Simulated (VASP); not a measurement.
# HfO2 (Fm-3m) in VASP: relaxation of cell and atoms with PBEsol

Aim: the relaxation of cell and atoms of HfO2 with PBEsol.

All numbers are computed with VASP 6.6.1; they aren't measurements. Logs are shortened: lines on timing, memory, paths and dates and some standing lists are left out, and cuts for length are marked.

**1. The cell of the first run**

The structure is cubic, space group Fm-3m (No. 225). Conventional cell: a = 5.030 Å, b = 5.030 Å, c = 5.030 Å, α = 90.00°, β = 90.00°, γ = 90.00°. Hf (site symmetry m-3m) has 8 O at 2.18 Å within 2.9 Å. O (site symmetry -43m) has 4 Hf at 2.18 Å and 6 O at 2.51 to 2.52 Å within 2.9 Å.

**2. Relaxation of cell and atoms, PBEsol**

Contents of INCAR:

```
  ALGO = Normal
  EDIFF = 1E-7
  EDIFFG = -0.002
  ENCUT = 600
  GGA = PS
  GGA_COMPAT = F
  IBRION = 2
  ISIF = 3
  ISMEAR = 0
  LASPH = T
  LCHARG = F
  LREAL = F
  LWAVE = F
  NELM = 120
  NELMIN = 4
  NSW = 100
  PREC = Accurate
  SIGMA = 0.02
```

Contents of KPOINTS:

```
k-points
0
Gamma
  8 8 8
```

Contents of POSCAR:

```
HfO2
1.0
    0.0000000000      2.5150000000      2.5150000000
    2.5150000000      0.0000000000      2.5150000000
    2.5150000000      2.5150000000      0.0000000000
Hf O
1 2
Direct
    0.0000000000      0.0000000000      0.0000000000
    0.2500000000      0.2500000000      0.2500000000
    0.7500000000      0.7500000000      0.7500000000
```

Potentials or basis: VASP PAW PBE potentials, release 64 (Hf_pv, O).

On the command line:

```console
> cat potpaw_PBE.64/Hf_pv/POTCAR potpaw_PBE.64/O/POTCAR > POTCAR
> mpirun -np 1 vasp_std > vasp.out
```

OUTCAR:

```text
EDIFF = 1E-7
   EDIFFG = -0.002
   ENCUT = 600
   GGA = PS
   IBRION = 2
   ISIF = 3
   ISMEAR = 0
   LASPH = T
   LREAL = F
   NELM = 120
   NELMIN = 4
   NSW = 100
   PREC = Accurate

 ion  position               nearest neighbor table
   1  0.000  0.000  0.000-   3 2.18   3 2.18   3 2.18   2 2.18   3 2.18   2 2.18   2 2.18   2 2.18

   2  0.250  0.250  0.250-   1 2.18   1 2.18   1 2.18   1 2.18
   3  0.750  0.750  0.750-   1 2.18   1 2.18   1 2.18   1 2.18

  LATTYP: Found a face centered cubic cell.
 ALAT       =     5.0300000000

  Lattice vectors:

 A1 = (   0.0000000000,   2.5150000000,   2.5150000000)
 A2 = (   2.5150000000,   0.0000000000,   2.5150000000)
 A3 = (   2.5150000000,   2.5150000000,   0.0000000000)

Analysis of symmetry for initial positions (statically):
=====================================================================
 Subroutine PRICEL returns:
 Original cell was already a primitive cell.

 Routine SETGRP: Setting up the symmetry group for a
 face centered cubic supercell.

 Subroutine GETGRP returns: Found 48 space group operations
 (whereof 48 operations were pure point group operations)
 out of a pool of 48 trial point group operations.

The static configuration has the point symmetry O_h .

Analysis of symmetry for dynamics (positions and initial velocities):
=====================================================================
 Subroutine PRICEL returns:
 Original cell was already a primitive cell.

 Routine SETGRP: Setting up the symmetry group for a
 face centered cubic supercell.

 Subroutine GETGRP returns: Found 48 space group operations
 (whereof 48 operations were pure point group operations)
 out of a pool of 48 trial point group operations.

The dynamic configuration has the point symmetry O_h .

 Subroutine INISYM returns: Found 48 space group operations
 (whereof 48 operations are pure point group operations),
 and found     1 'primitive' translations

----------------------------------------------------------------------------------------

                                     Primitive cell

  volume of cell :      31.8159

  direct lattice vectors                    reciprocal lattice vectors
     0.000000000  2.515000000  2.515000000    -0.198807157  0.198807157  0.198807157
     2.515000000  0.000000000  2.515000000     0.198807157 -0.198807157  0.198807157
     2.515000000  2.515000000  0.000000000     0.198807157  0.198807157 -0.198807157

  length of vectors
     3.556747109  3.556747109  3.556747109     0.344344097  0.344344097  0.344344097

  position of ions in fractional coordinates (direct lattice)
     0.000000000  0.000000000  0.000000000
     0.250000000  0.250000000  0.250000000
     0.750000000  0.750000000  0.750000000

[... 103 lines left out ...]
   LHFCALC =     F    Hartree Fock is set to
   AEXX    =    0.0000 exact exchange contribution
   IVDW    =     0    specifies the selected vdW correction
   LEPSILON=     F    determine dielectric tensor
   LRPA    =     F    only Hartree local field effects (RPA)
 conjugate gradient relaxation of ions
 non-spin polarized calculation
 Gauss-broadening in eV      SIGMA  =   0.02
  energy-cutoff  :      600.00
  volume of cell :       31.82
 maximum number of plane-waves:      1072
   NGX = 15   NGY = 15   NGZ = 15

--------------------------------------- Ionic step        1  -------------------------------------------

 number of electron      21.9999995 magnetization

 Free energy of the ion-electron system (eV)
  ---------------------------------------------------
  ext. energy  EPLUGINS =         0.00000000
  ---------------------------------------------------
  free energy    TOTEN  =       -31.64129379 eV

  energy without entropy =      -31.64129379  energy(sigma->0) =      -31.64129379

------------------------ aborting loop because EDIFF is reached ----------------------------------------

  FORCE on cell =-STRESS in cart. coord.  units (eV):
  Direction    XX          YY          ZZ          XY          YZ          ZX
  --------------------------------------------------------------------------------------
  -------------------------------------------------------------------------------------
  Total       -0.3566780     -0.3566780     -0.3566780      0.0000000      0.0000000      0.0000000
  in kB      -17.9615137    -17.9615137    -17.9615137      0.0000000      0.0000000      0.0000000
  external PRESSURE =     -17.9615137 kB  Pullay stress =       0.0000000 kB
[... 61 lines left out ...]
--------------------------------------- Ionic step        3  -------------------------------------------

 number of electron      21.9999997 magnetization

 Free energy of the ion-electron system (eV)
  ---------------------------------------------------
  ext. energy  EPLUGINS =         0.00000000
  ---------------------------------------------------
  free energy    TOTEN  =       -31.64249708 eV

  energy without entropy =      -31.64249708  energy(sigma->0) =      -31.64249708

 E-fermi :   4.5535     XC(G=0): -12.2679

 val. band max:        4.3934041882   @ k =   0.5000   0.5000   0.0000
 cond. band min:       8.1440871866   @ k =   0.5000   0.5000   0.0000
 fundamental gap:      3.7506829985
 Fermi energy:         4.5534543385

 k-point     1 :       0.0000    0.0000    0.0000
  band No.  band energies     occupation
      1     -25.0945      2.00000
      2     -25.0945      2.00000
      3     -25.0945      2.00000
      4     -14.4879      2.00000
      5     -11.2324      2.00000
      6      -1.1990      2.00000
      7      -1.1990      2.00000
      8      -1.1990      2.00000
      9       3.7620      2.00000
     10       3.7620      2.00000
     11       3.7620      2.00000
     12       8.2429      0.00000
     13       8.2429      0.00000
     14      10.2834      0.00000
[... 401 lines left out ...]
      2     -25.2991      2.00000
      3     -25.1852      2.00000
      4     -12.7789      2.00000
      5     -12.1512      2.00000
      6      -0.6592      2.00000
      7      -0.2583      2.00000
      8       0.7147      2.00000
      9       2.0937      2.00000
     10       2.9785      2.00000
     11       3.1060      2.00000
     12       9.0070      0.00000
     13       9.4542      0.00000
     14      11.6361      0.00000
     15      12.7118      0.00000

 [... further k-points ...]

------------------------ aborting loop because EDIFF is reached ----------------------------------------

  FORCE on cell =-STRESS in cart. coord.  units (eV):
  Direction    XX          YY          ZZ          XY          YZ          ZX
  --------------------------------------------------------------------------------------
  -------------------------------------------------------------------------------------
  Total        0.0027273      0.0027273      0.0027273     -0.0000000      0.0000000      0.0000000
  in kB        0.1382630      0.1382630      0.1382630     -0.0000000      0.0000000      0.0000000
  external PRESSURE =       0.1382630 kB  Pullay stress =       0.0000000 kB
[... 18 lines left out ...]
  FREE ENERGIE OF THE ION-ELECTRON SYSTEM (eV)
  ---------------------------------------------------
  free  energy   TOTEN  =       -31.6424970759 eV

  energy  without entropy=      -31.6424970759  energy(sigma->0) =      -31.64249708

 reached required accuracy - stopping structural energy minimisation
```

OSZICAR:

```text
N       E                     dE             d eps       ncg     rms          rms(c)
DAV:   1     0.111602107823E+03    0.11160E+03   -0.13884E+04   870   0.163E+03
DAV:   2    -0.327972141340E+02   -0.14440E+03   -0.14006E+03  1131   0.344E+02
DAV:   3    -0.368367067577E+02   -0.40395E+01   -0.40367E+01  1094   0.564E+01
[... 24 lines left out ...]
DAV:   3    -0.316428510240E+02    0.15279E-02   -0.22107E-03  1045   0.427E-01    0.372E-01
DAV:   4    -0.316425066680E+02    0.34436E-03   -0.11822E-03  1087   0.297E-01    0.263E-01
DAV:   5    -0.316425000459E+02    0.66220E-05   -0.33080E-05  1031   0.479E-02    0.122E-01
DAV:   6    -0.316424970975E+02    0.29485E-05   -0.59908E-06  1108   0.161E-02    0.163E-02
DAV:   7    -0.316424970759E+02    0.21593E-07   -0.64631E-07   947   0.521E-03
   3 F= -.31642497E+02 E0= -.31642497E+02  d E =-.120328E-02
```

CONTCAR:

```text
HfO2
   1.00000000000000
    -0.0000000000000000    2.5094094838617469    2.5094094838617469
     2.5094094838617469    0.0000000000000000    2.5094094838617469
     2.5094094838617469    2.5094094838617469    0.0000000000000000
  Hf              O
     1     2
Direct
     0.0000000000000000    0.0000000000000000    0.0000000000000000
     0.2500000000000000    0.2500000000000000    0.2500000000000000
     0.7500000000000000    0.7500000000000000    0.7500000000000000

  0.00000000E+00  0.00000000E+00  0.00000000E+00
  0.00000000E+00  0.00000000E+00  0.00000000E+00
  0.00000000E+00  0.00000000E+00  0.00000000E+00
```

Wall time 46 s (1 thread of Intel Xeon 8481C, shared host); peak memory 0.17 GiB.

What came out:

```yaml
Free_energy: -31.6425 eV
Relaxed_volume: 10.53 Å³/atom
Relaxed_cell: a = 3.549 Å, b = 3.549 Å, c = 3.549 Å, α = 60.00°, β = 60.00°, γ = 60.00°
Space_group_after_relaxing_to_0.1_Å: Fm-3m (No. 225)
Energy_gained_by_relaxing: 0.4 meV/atom
Ionic_steps: 3
Pressure_after_relaxing: 0.0 GPa
Band_gap_on_the_k_mesh: 3.75 eV
```

The path:
```tsv
step	energy change (eV)	largest force (eV/Å)	pressure (GPa)	volume (Å³)
1	0.0000	0.0000	-1.80	31.82
2	0.0018	0.0000	2.91	31.27
3	-0.0012	0.0000	0.01	31.60
```

Final structure:
```xyz
3
Lattice="0.0000 2.5094 2.5094 2.5094 0.0000 2.5094 2.5094 2.5094 0.0000" Properties=species:S:1:pos:R:3 pbc="T T T"
Hf    0.0000    0.0000    0.0000
O     1.2547    1.2547    1.2547
O     3.7641    3.7641    3.7641
```

Levels at points of the mesh, in eV from the valence-band top:
```tsv
k point	band 7	band 8	band 9	band 10	band 11	band 12	band 13	band 14	band 15
(0.00, 0.00, 0.00)	-5.59	-5.59	-0.63	-0.63	-0.63	3.85	3.85	5.89	10.81
(0.50, 0.00, 0.00)	-4.52	-3.13	-2.84	-1.89	-1.89	4.63	4.63	7.24	8.94
(0.50, 0.50, 0.00)	-3.57	-3.57	-1.60	-1.60	0.00	3.75	5.59	6.88	8.40
```

Caveat: the PAW data sets were made with another functional, which shifts forces and pressure a little; spin-orbit coupling is left out, which moves the levels of the heavy elements. A k mesh can miss the band edges.
